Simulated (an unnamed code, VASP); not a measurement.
# One calculation of MgSe, two programs

```
Mg Se
1.0
     0.00000    2.75266    2.75266
     2.75266    0.00000    2.75266
     2.75266    2.75266    0.00000
Mg Se
1 1
Direct
  0.00000 0.00000 0.00000
  0.50000 0.50000 0.50000
```

Alike in both runs: task single point; functional BLYP; k mesh 8 × 8 × 8; occupations gaussian, width 0.05 eV; no spin polarisation.

|  | VASP | unnamed code |
| --- | --- | --- |
| version | VASP 6.6.1 | unnamed code |
| potentials or method | VASP PAW PBE potentials, release 64 (Mg, Se) | scalar-relativistic, plane waves, PAW |
| plane-wave cutoff (eV) | 600 | 420 |
| valence electrons in the cell | 8 | 26 |

|  | VASP | unnamed code | unnamed code less VASP |
| --- | --- | --- | --- |
| gap on the k mesh at the Fermi level (eV) | 1.81 | 1.83 | +0.020 |
| least direct gap on the mesh (eV) | 2.57 | 2.55 | -0.020 |
| pressure (GPa) | 2.4 | 2.4 | -0.03 |

VASP's potentials were made for PBE, not for BLYP. VASP's potentials hold 8 valence electrons a cell and the unnamed code's 26, so a difference there can come from the potentials and not from the codes.

Run times:

- unnamed code: 0.5 s of wall time on 4 threads of an Arm Neoverse V1, started by `dft run input.yaml --threads 4 --pin off --max-ram 8192MiB --backend cpu --events-out ev --progress --plain --runs-dir out`.

Each time is that of a single run on a host shared with other jobs, which can slow it. A time includes anything else that the run computed. The unnamed code was a development build. These times show the scale of the cost.
